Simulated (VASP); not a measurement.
# Ti8H2CO16F2 in VASP: single point with PBE+D3(BJ)

Aim: the single point of Ti8H2CO16F2 with PBE+D3(BJ).

Program: VASP 6.6.1. These are calculated values, not measurements. Logs are shortened: lines on timing, memory, paths and dates and some standing lists are left out, and cuts for length are marked.

## 1. The cell of the first run

The cell holds a slab with vacuum, 29 atoms: a = 7.575 Å, b = 5.484 Å, c = 25.644 Å, α = 90.00°, β = 90.00°, γ = 110.20°.

## 2. Single point, PBE+D3(BJ)

INCAR

```
ALGO     = Normal         # electronic algorithm
DIPOL    = 0.5 0.5 0.463
EDIFF    = 1E-6           # SCF threshold, eV
ENCUT    = 520            # plane-wave cutoff, eV
GGA      = PE             # functional
GGA_COMPAT= F            
IDIPOL   = 3            
ISIF     = 2              # what is computed and relaxed
ISMEAR   = 0              # smearing method
IVDW     = 12             # dispersion correction
LASPH    = T              # aspherical terms in the spheres
LCHARG   = F              # write CHGCAR
LDIPOL   = T            
LREAL    = F              # projectors in reciprocal space
LWAVE    = F              # write WAVECAR
NBANDS   = 126            # bands
NELM     = 120            # most SCF steps
NELMDL   = -8           
PREC     = Accurate       # precision mode
SIGMA    = 0.05           # smearing width, eV
```

KPOINTS

```
k-points
0
Gamma
  2 3 1
```

POSCAR

```
Ti8H2CO16F2
1.0
    7.5747420677      0.0000000000      0.0000000000
   -1.8936855169      5.1466543538      0.0000000000
    0.0000000000      0.0000000000     25.6441571339
O Ti F C H
16 8 2 1 2
Direct
    0.1576574042      0.6306296167      0.3119619007
    0.6576574042      0.6306296167      0.3119619007
    0.2995803406      0.1983213625      0.3462940659
    0.7995803406      0.1983213625      0.3462940659
    0.4777260875      0.9109043500      0.3691195574
    0.9777260875      0.9109043500      0.3691195574
    0.1196490240      0.4785960958      0.4034517227
    0.6196490240      0.4785960958      0.4034517227
    0.2239804164      0.9017386651      0.4498977339
    0.7274348949      0.9043501414      0.4508365002
    0.3645955807      0.4596035927      0.4847425194
    0.8648608669      0.4575150626      0.4845827413
    0.5430476246      0.1784172806      0.5164230921
    0.0472572074      0.1829062958      0.5183325305
    0.1891963327      0.7604339390      0.5416560178
    0.6898891839      0.7546062618      0.5417986949
    0.0676917458      0.2707669833      0.3405407290
    0.5676917458      0.2707669833      0.3405407290
    0.2096146823      0.8384587292      0.3748728943
    0.7096146823      0.8384587292      0.3748728943
    0.1326920385      0.5328432752      0.4838620012
    0.6348622634      0.5348416095      0.4838724130
    0.2700547000      0.0779770786      0.5093169679
    0.7680978166      0.0761359027      0.5119552302
   -0.2011985205      0.2498176481      0.5991502726
   -0.0788098156      0.4129199493      0.6756235752
   -0.0359815168      0.3250761041      0.6295247481
    0.0700882749      0.4830191656      0.6085520966
   -0.0001770028      0.1497892180      0.6360917029
```

Potentials or basis: VASP PAW PBE potentials, release 64 (O, Ti_sv, F, C, H).

Started as:

```sh
> cat potpaw_PBE.64/O/POTCAR potpaw_PBE.64/Ti_sv/POTCAR potpaw_PBE.64/F/POTCAR potpaw_PBE.64/C/POTCAR potpaw_PBE.64/H/POTCAR > POTCAR
> mpirun -np 1 vasp_std > vasp.out
```

OUTCAR:

```text
EDIFF = 1E-6
   ENCUT = 520
   GGA = PE
   ISIF = 2
   ISMEAR = 0
   IVDW = 12
   LASPH = T
   LREAL = F
   NELM = 120
   NELMDL = -8
   PREC = Accurate
 IVDW          = 12

 ion  position               nearest neighbor table
   1  0.158  0.631  0.312-  19 1.94  17 1.99
   2  0.658  0.631  0.312-  20 1.94  18 1.99
   3  0.300  0.198  0.346-  17 1.94  18 1.94  19 1.99
   4  0.800  0.198  0.346-  18 1.94  17 1.94  20 1.99
   5  0.478  0.911  0.369-  20 1.94  19 1.94  18 1.99
   6  0.978  0.911  0.369-  19 1.94  20 1.94  17 1.99
   7  0.120  0.479  0.403-  17 1.94  19 1.99  21 2.08
   8  0.620  0.479  0.403-  18 1.94  20 1.99  22 2.08
   9  0.224  0.902  0.450-  23 1.77  19 1.95  21 2.09
  10  0.727  0.904  0.451-  24 1.80  20 1.98  22 2.08
  11  0.365  0.460  0.485-  21 1.93  22 1.94  23 2.06
  12  0.865  0.458  0.485-  21 1.93  22 1.93  24 2.08
  13  0.543  0.178  0.516-  23 1.96  24 1.97  22 2.02
  14  0.047  0.183  0.518-  23 1.98  24 2.00  21 2.01
  15  0.189  0.760  0.542-  23 1.83  21 1.89
  16  0.690  0.755  0.542-  24 1.82  22 1.87
  17  0.068  0.271  0.341-   3 1.94   4 1.94   7 1.94   1 1.99   6 1.99
  18  0.568  0.271  0.341-   4 1.94   3 1.94   8 1.94   2 1.99   5 1.99
  19  0.210  0.838  0.375-   1 1.94   6 1.94   5 1.94   9 1.95   3 1.99   7 1.99
  20  0.710  0.838  0.375-   2 1.94   5 1.94   6 1.94  10 1.98   4 1.99   8 1.99
  21  0.133  0.533  0.484-  15 1.89  12 1.93  11 1.93  14 2.01   7 2.08   9 2.09  23 2.88
  22  0.635  0.535  0.484-  16 1.87  12 1.93  11 1.94  13 2.02  10 2.08   8 2.08  24 2.88
  23  0.270  0.078  0.509-   9 1.77  15 1.83  13 1.96  14 1.98  11 2.06  21 2.88
  24  0.768  0.076  0.512-  10 1.80  16 1.82  13 1.97  14 2.00  12 2.08  25 2.41  22 2.88
  25  0.799  0.250  0.599-  27 1.41  24 2.41
  26  0.921  0.413  0.676-  27 1.36
  27  0.964  0.325  0.630-  28 1.10  29 1.10  26 1.36  25 1.41
  28  0.070  0.483  0.609-  27 1.10
  29  1.000  0.150  0.636-  27 1.10

  Warning from LATTYP: Monoclinic adjustment (A1->A3, A2->A1, A3->A2)!
  LATTYP: Found a simple monoclinic cell.
 ALAT       =     5.4839854006
 B/A-ratio  =     4.6761898985
 C/A-ratio  =     1.3812476720
 COS(beta)  =    -0.3453119180

  Lattice vectors:

 A1 = (  -1.8936855169,   5.1466543538,   0.0000000000)
 A2 = (   0.0000000000,   0.0000000000,  25.6441571339)
 A3 = (   7.5747420677,   0.0000000000,   0.0000000000)

Analysis of symmetry for initial positions (statically):
=====================================================================
 Subroutine PRICEL returns:
 Original cell was already a primitive cell.

 Routine SETGRP: Setting up the symmetry group for a
 simple monoclinic supercell.

 Subroutine GETGRP returns: Found  1 space group operations
 (whereof  1 operations were pure point group operations)
 out of a pool of  4 trial point group operations.

The static configuration has the point symmetry C_1 .

Analysis of symmetry for dynamics (positions and initial velocities):
=====================================================================
 Subroutine PRICEL returns:
 Original cell was already a primitive cell.

 Routine SETGRP: Setting up the symmetry group for a
 simple monoclinic supercell.

 Subroutine GETGRP returns: Found  1 space group operations
 (whereof  1 operations were pure point group operations)
 out of a pool of  4 trial point group operations.

The dynamic configuration has the point symmetry C_1 .

 Subroutine INISYM returns: Found  1 space group operations
 (whereof  1 operations are pure point group operations),
 and found     1 'primitive' translations

----------------------------------------------------------------------------------------

                                     Primitive cell

  volume of cell :     999.7267

  direct lattice vectors                    reciprocal lattice vectors
     7.574742068  0.000000000  0.000000000     0.132017697  0.048575246  0.000000000
    -1.893685517  5.146654354  0.000000000     0.000000000  0.194300983  0.000000000
     0.000000000  0.000000000 25.644157134     0.000000000  0.000000000  0.038995238

  length of vectors
     7.574742068  5.483985401 25.644157134     0.140670632  0.194300983  0.038995238

  position of ions in fractional coordinates (direct lattice)
     0.157657404  0.630629617  0.311961901
     0.657657404  0.630629617  0.311961901
     0.299580341  0.198321363  0.346294066
     0.799580341  0.198321363  0.346294066
     0.477726088  0.910904350  0.369119557
     0.977726088  0.910904350  0.369119557
[... 21 lines left out ...]
     0.070088275  0.483019166  0.608552097
     0.999822997  0.149789218  0.636091703

  ion indices of the primitive-cell ions
   primitive index   ion index
                 1           1
                 2           2
                 3           3
                 4           4
                 5           5
                 6           6
[... 21 lines left out ...]
                28          28
                29          29

----------------------------------------------------------------------------------------

 KPOINTS: k-points

Automatic generation of k-mesh.
 Grid dimensions read from file:
 generate k-points for:    2    3    1

 Generating k-lattice:

  Cartesian coordinates                     Fractional coordinates (reciprocal lattice)
     0.066008848  0.024287623  0.000000000     0.500000000  0.000000000  0.000000000
     0.000000000  0.064766994  0.000000000     0.000000000  0.333333333  0.000000000
     0.000000000  0.000000000  0.038995238     0.000000000  0.000000000  1.000000000

  Length of vectors
     0.070335316  0.064766994  0.038995238

  Shift w.r.t. Gamma in fractional coordinates (k-lattice)
     0.000000000  0.000000000  0.000000000

 Subroutine IBZKPT returns following result:
 ===========================================

 Found      4 irreducible k-points:

 Following reciprocal coordinates:
            Coordinates               Weight
  0.000000  0.000000  0.000000      1.000000
  0.500000  0.000000  0.000000      1.000000
  0.000000  0.333333  0.000000      2.000000
  0.500000  0.333333  0.000000      2.000000
   k-points           NKPTS =      4   k-points in BZ     NKDIM =      4   number of bands    NBANDS=    126
   number of dos      NEDOS =    301   number of ions     NIONS =     29
   total plane-waves  NPLWV = 451584
   dimension x,y,z NGX =    56 NGY =   42 NGZ =  192
   dimension x,y,z NGXF=   112 NGYF=   84 NGZF=  384
   ions per type =              16   8   2   1   2
   NGX,Y,Z   is equivalent  to a cutoff of  12.29, 12.73, 12.45 a.u.
   NGXF,Y,Z  is equivalent  to a cutoff of  24.58, 25.46, 24.89 a.u.
 SYSTEM =  unknown system
   PREC   = accura    normal or accurate (medium, high low for compatibility)
   ISTART =      0    job   : 0-new  1-cont  2-samecut
   ICHARG =      2    charge: 1-file 2-atom 10-const
   ISPIN  =      1    spin polarized calculation?
   LNONCOLLINEAR =      F non collinear calculations
   LSORBIT =      F    spin-orbit coupling
   LASPH  =      T    aspherical Exc in radial PAW
   ENCUT  =  520.0 eV  38.22 Ry    6.18 a.u.  14.08 10.20 47.68*2*pi/ulx,y,z
   NELM   =    120;   NELMIN=  2; NELMDL= -8     # of ELM steps
   EDIFF  = 0.1E-05   stopping-criterion for ELM
   LREAL  =      F    real-space projection
   EDIFFG = 0.1E-04   stopping-criterion for IOM
   NSW    =      0    number of steps for IOM
   IBRION =     -1    ionic relax: 0-MD 1-quasi-New 2-CG
   NFREE  =      0    steps in history (QN), initial steepest desc. (CG)
   ISIF   =      2    stress and relaxation
   ISYM   =      2    0-nonsym 1-usesym 2-fastsym
   POTIM  = 0.5000    time-step for ionic-motion
   TEBEG  =    0.0;   TEEND  =   0.0 temperature during run
   PSTRESS=    0.0 pullay stress
   NELECT =     212.0000    total number of electrons
   NUPDOWN=      -1.0000    fix difference up-down
   EMIN   =  10.00;   EMAX   =-10.00  energy-range for DOS
   EFERMI =   0.00;   METHOD = LEGACY
   ISMEAR =     0;   SIGMA  =   0.05  broadening in eV -4-tet -1-fermi 0-gaus
   EFERMI_NEDOS =   21; number of points for ismear=-14 and -15
   IALGO  =     38    algorithm
   IMIX   =      4    mixing-type and parameters
     AMIX     =   0.40;   BMIX     =  1.00
     AMIX_MAG =   1.60;   BMIX_MAG =  1.00
  volume/ion in A,a.u.               =      34.47       232.64
  Fermi-wavevector in a.u.,A,eV,Ry     =   0.976247  1.844839 12.967143  0.953058
  Thomas-Fermi vector in A             =   2.106851
   LORBIT       =      0    0 simple, 1 ext, 2 COOP (PROOUT), +10 PAW based schemes
   GGA     = PE    functional components
   LHFCALC =     F    Hartree Fock is set to
   AEXX    =    0.0000 exact exchange contribution
   IVDW    =    12    specifies the selected vdW correction
   LEPSILON=     F    determine dielectric tensor
   LRPA    =     F    only Hartree local field effects (RPA)
 non-spin polarized calculation
 Gauss-broadening in eV      SIGMA  =   0.05
  energy-cutoff  :      520.00
  volume of cell :      999.73
 maximum number of plane-waves:     26953
   NGX = 29   NGY = 21   NGZ = 95

 dipolmoment           0.000000      0.000000     -0.001566 electrons x Angstroem

 number of electron     211.9999965 magnetization

 dipolmoment           0.000000      0.000000      0.007962 electrons x Angstroem

 Free energy of the ion-electron system (eV)
  ---------------------------------------------------
  ext. energy  EPLUGINS =         0.00000000
  ---------------------------------------------------
  free energy    TOTEN  =      -236.08191073 eV

  energy without entropy =     -236.08191073  energy(sigma->0) =     -236.08191073

 E-fermi :  -3.2407     XC(G=0):  -3.9039

 val. band max:       -3.6080831299   @ k =   0.0000   0.0000   0.0000
 cond. band min:      -1.5484082778   @ k =   0.0000   0.0000   0.0000
 fundamental gap:      2.0596748521
 Fermi energy:        -3.2407280697

 k-point     1 :       0.0000    0.0000    0.0000
  band No.  band energies     occupation
      1     -60.3906      2.00000
      2     -60.3835      2.00000
      3     -60.3389      2.00000
      4     -60.2891      2.00000
      5     -60.2107      2.00000
      6     -60.1639      2.00000
[... 110 lines left out ...]
    117      -0.2767      0.00000
    118      -0.2223      0.00000
[... 361 lines left out ...]
    117      -0.4575      0.00000
    118      -0.3934      0.00000
 [bands above 118 left out]

------------------------ aborting loop because EDIFF is reached ----------------------------------------

 vacuum level on the upper side and lower side of the slab       (xc-potential included)        -0.106        -0.141

 Edisp (eV)   -4.02885

 E8    (eV) :    -1.6235

  FORCE on cell =-STRESS in cart. coord.  units (eV):
  Direction    XX          YY          ZZ          XY          YZ          ZX
  --------------------------------------------------------------------------------------
  -------------------------------------------------------------------------------------
  Total      -4.75052   -15.08172    -4.11035     0.00179    -3.43527     0.00155
  in kB      -7.61325   -24.17020    -6.58732     0.00287    -5.50542     0.00248
  external pressure =      -12.79 kB  Pullay stress =        0.00 kB

 VOLUME and BASIS-vectors are now :
 -----------------------------------------------------------------------------
  energy-cutoff  :      520.00
  volume of cell :      999.73
      direct lattice vectors                 reciprocal lattice vectors
     7.574742068  0.000000000  0.000000000     0.132017697  0.048575246  0.000000000
    -1.893685517  5.146654354  0.000000000     0.000000000  0.194300983  0.000000000
     0.000000000  0.000000000 25.644157134     0.000000000  0.000000000  0.038995238

 POSITION                                       TOTAL-FORCE (eV/Angst)
 -----------------------------------------------------------------------------------
      0.00000      3.24563      8.00000         0.000033     -1.555820      1.030121
      3.78737      3.24563      8.00000         0.001747     -1.526110      1.032611
      1.89369      1.02069      8.88042        -0.004356      0.219600     -1.093292
      5.68106      1.02069      8.88042         0.005094      0.223698     -1.103494
      1.89369      4.68811      9.46576         0.000653      0.289500      0.101207
      5.68106      4.68811      9.46576        -0.002163      0.299634      0.066997
[... 21 lines left out ...]
     -0.38379      2.48593     15.60581         0.002135      0.007367     -0.005880
      7.28975      0.77091     16.31204        -0.002592     -0.001416      0.001953
 -----------------------------------------------------------------------------------
    total drift:                               -0.000516     -0.001867     -0.001258

  FREE ENERGIE OF THE ION-ELECTRON SYSTEM (eV)
  ---------------------------------------------------
  free  energy   TOTEN  =      -240.1107640062 eV

  energy  without entropy=     -240.1107640062  energy(sigma->0) =     -240.11076401

 vacuum level on the upper side and lower side of the slab         3.066         3.031
```

It took 74 min on 1 thread of Intel Xeon 8259CL, shared host; peak memory 1.1 GiB.

What came out:

```yaml
Free_energy: -240.1108 eV
Largest_force: 4.523 eV/Å
Band_gap_on_the_k_mesh: 2.06 eV
Dispersion_energy_per_atom: -0.139 eV
```

Forces on the atoms (eV/Å):
```
O    0.000 -1.556  1.030
O    0.002 -1.526  1.033
O   -0.004  0.220 -1.093
O    0.005  0.224 -1.103
O    0.001  0.289  0.101
O   -0.002  0.300  0.067
O    0.011 -0.812  0.195
O   -0.008 -0.774  0.123
O   -0.004 -0.020 -0.062
O    0.000 -0.017 -0.063
O    0.000  0.011 -0.006
O    0.001  0.007 -0.006
O   -0.003 -0.012  0.012
O   -0.001 -0.010  0.022
O   -0.002 -0.034  0.104
O    0.002 -0.035  0.110
Ti  -0.011  4.023  1.973
Ti   0.011  4.057  1.999
Ti  -0.002 -2.244 -2.424
Ti   0.004 -2.213 -2.050
Ti   0.000 -0.028 -0.037
Ti   0.000 -0.039 -0.045
Ti   0.003  0.087  0.059
Ti  -0.004  0.102  0.065
F   -0.197 -0.077 -0.156
F   -0.133  0.123  0.325
C    0.335 -0.053 -0.169
H    0.002  0.007 -0.006
H   -0.003 -0.001  0.002
```

Levels at points of the mesh, in eV from the valence-band top:
```
           k point  band 102  band 103  band 104  band 105  band 106  band 107  band 108  band 109  band 110  band 111
(0.00, 0.00, 0.00)     -0.59     -0.32     -0.31     -0.24      0.00      2.06      2.59      2.72      2.79      2.85
(0.50, 0.00, 0.00)     -0.69     -0.30     -0.29     -0.12     -0.12      2.61      2.62      2.83      2.85      2.88
```

Caveat: the k points lie up to 0.44 Å⁻¹ apart.
